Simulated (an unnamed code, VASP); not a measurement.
# Mg2TiCr3S8 in VASP and in the unnamed code

File INCAR:

```
  PREC = Accurate
  ENCUT = 520
  EDIFF = 1E-8
  ISMEAR = -1
  SIGMA = 0.02
  LREAL = False
  LASPH = True
  NELM = 150
  ALGO = Normal
  ISIF = 2
  LWAVE = False
  LCHARG = False
  ISPIN = 2
  MAGMOM = 0 0 1 3 3 3 0 0 0 0 0 0 0 0
  LORBIT = 11
  LMAXMIX = 4
  GGA = PE
  LEFG = True
  NBANDS = 67
  KPAR = 4
```

File KPOINTS:

```
Automatic mesh
0
Gamma
  5 5 5
```

The input POSCAR:

```
Mg2TiCr3S8
1.0
    3.6424483509      2.1029685359      5.8839583811
   -3.6424483509      2.1029685359      5.8839583811
    0.0000000000     -4.2059370718      5.8839583811
Mg Ti Cr S
2 1 3 8
Direct
    0.8753267400      0.8753267400      0.8753267400
    0.1246732600      0.1246732600      0.1246732600
    0.5000000000      0.5000000000      0.5000000000
    0.5000000000      0.5000000000      0.0000000000
    0.0000000000      0.5000000000      0.5000000000
    0.5000000000      0.0000000000      0.5000000000
    0.7365671700      0.7365671700      0.7365671700
    0.2591344600      0.2591344600      0.7139270700
    0.2591344600      0.7139270700      0.2591344600
    0.7139270700      0.2591344600      0.2591344600
    0.7408655400      0.2860729300      0.7408655400
    0.2860729300      0.7408655400      0.7408655400
    0.2634328300      0.2634328300      0.2634328300
    0.7408655400      0.7408655400      0.2860729300
```

Input for the unnamed code:

```yaml
crystal:
  lattice:
    - [3.6424483509, 2.1029685359, 5.8839583811]
    - [-3.6424483509, 2.1029685359, 5.8839583811]
    - [0.0, -4.2059370718, 5.8839583811]
  atoms:
    - { symbol: Mg, position: [0.87532674, 0.87532674, 0.87532674] }
    - { symbol: Mg, position: [0.12467326, 0.12467326, 0.12467326] }
    - { symbol: Ti, position: [0.5, 0.5, 0.5], spin: 1.0 }
    - { symbol: Cr, position: [0.5, 0.5, 0.0], spin: 3.0 }
    - { symbol: Cr, position: [0.0, 0.5, 0.5], spin: 3.0 }
    - { symbol: Cr, position: [0.5, 0.0, 0.5], spin: 3.0 }
    - { symbol: S, position: [0.73656717, 0.73656717, 0.73656717] }
    - { symbol: S, position: [0.25913446, 0.25913446, 0.71392707] }
    - { symbol: S, position: [0.25913446, 0.71392707, 0.25913446] }
    - { symbol: S, position: [0.71392707, 0.25913446, 0.25913446] }
    - { symbol: S, position: [0.74086554, 0.28607293, 0.74086554] }
    - { symbol: S, position: [0.28607293, 0.74086554, 0.74086554] }
    - { symbol: S, position: [0.26343283, 0.26343283, 0.26343283] }
    - { symbol: S, position: [0.74086554, 0.74086554, 0.28607293] }
magnetization:
  spin_polarized: true
kpoints:
  mp_grid: { grid: [5, 5, 5] }
scf:
  occupations: { method: fermi_dirac, width: 0.02 }
hamiltonian:
  xc: pbe
  pseudopotentials: { kind: paw }
output:
  forces: true
  stress: true
  populations: true
  efg:
    quadrupole_moments_barn: { Mg: 0.1994, Ti: 0.247, Cr: -0.15, S: -0.0694 }
    contact_densities: true
  write_density: true
  write_potential: true
  elf: true
  volumetric_format: npy
```

Alike in both runs: task electric field gradients; functional PBE; k mesh 5 × 5 × 5; occupations fermi-dirac, width 0.02 eV; collinear spin.

|  | VASP | unnamed code |
| --- | --- | --- |
| version | VASP 6.6.1 | unnamed code |
| potentials or method | VASP PAW PBE potentials, release 64 (Mg, Ti_sv, Cr_pv, S) | plane-wave PAW, scalar-relativistic |
| plane-wave cutoff (eV) | 520 | 420 |
| valence electrons in the cell | 100 | 122 |

```csv
,VASP,unnamed code,unnamed code less VASP
pressure (GPa),-0.9,-0.2,+0.66
"traceless stress, the component that is largest in VASP (GPa)",-0.42,0.10,+0.521
rms of the force components (eV/Å),0.006,0.016,+0.0094
net moment per atom (μB),0.62,0.71,+0.087
size of the moment on the site where the two differ most (μB),0.12,0.65,+0.528
size of Vzz on the site where it differs most (V/Å²),7.9,53.0,+45.12
```

Site moments also hang on the region over which each program counts them. Atom by atom the forces differ by 0.012 eV/Å (rms over components). VASP's potentials hold 100 valence electrons a cell and the unnamed code's 122, so a difference there can come from the potentials and not from the codes.

Cost of the runs:

|  | VASP | unnamed code |
| --- | --- | --- |
| wall time | not given | 67 s |
| run on | 4 cores (one MPI rank each) | 1 thread |
| processor | AMD EPYC 9R45 (Zen 5) | AMD EPYC 9R45 (Zen 5) |
| launch command | `mpirun -np 4 vasp_std > vasp.out` | `dft run input.yaml --threads 1 --pin off --max-ram 3072MiB --backend cpu --events-out ev --progress --plain --runs-dir out` |

Each run was timed once on a host shared with other jobs, which can slow it. A run may also have computed things that aren't shown. The unnamed code was a development build.
